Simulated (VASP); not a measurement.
A run of VASP 6.6.1:

Contents of INCAR:

```
ALGO     = Normal         # electronic algorithm
EDIFF    = 1E-6           # SCF threshold, eV
ENCUT    = 520            # plane-wave cutoff, eV
GGA      = PE             # functional
ISIF     = 2              # what is computed and relaxed
ISMEAR   = 0              # smearing method
LASPH    = T              # aspherical terms in the spheres
LCHARG   = F              # write CHGCAR
LREAL    = F              # projectors in reciprocal space
LWAVE    = F              # write WAVECAR
NBANDS   = 44             # bands
NELM     = 60             # most SCF steps
PREC     = Accurate       # precision mode
SIGMA    = 0.1            # smearing width, eV
```

File KPOINTS:

```
k-points
0
Gamma
  6 6 2
```

Contents of POSCAR:

```
SiO2
1.0
    5.0520000000      0.0000000000      0.0000000000
   -2.5260000000      4.3751603399      0.0000000000
    0.0000000000      0.0000000000      8.2700000000
Si O
4 8
Direct
    0.3333333333      0.6666666667      0.0620000000
    0.6666666667      0.3333333333      0.5620000000
    0.3333333333      0.6666666667      0.4380000000
    0.6666666667      0.3333333333      0.9380000000
    0.3333333333      0.6666666667      0.2500000000
    0.6666666667      0.3333333333      0.7500000000
    0.5000000000      0.0000000000      0.0000000000
    0.5000000000      0.5000000000      0.5000000000
    0.0000000000      0.5000000000      0.0000000000
    0.5000000000      0.0000000000      0.5000000000
    0.5000000000      0.5000000000      0.0000000000
    0.0000000000      0.5000000000      0.5000000000
```

Potentials or basis: VASP PAW PBE potentials, release 64 (Si, O).

The run is started by

```bash
$ cat potpaw_PBE.64/Si/POTCAR potpaw_PBE.64/O/POTCAR > POTCAR
$ mpirun -np 1 vasp_std > vasp.out
```

Hardware: 1 thread of Intel(R) Xeon(R) Platinum 8488C (Sapphire Rapids) (shared host).

Task: Estimate the wall time of this run.

Result: Wall time 77 s on 1 thread of Intel(R) Xeon(R) Platinum 8488C (Sapphire Rapids), on a shared host, peak memory 0.33 GiB. Counts: scf iterations 14, k points 14.
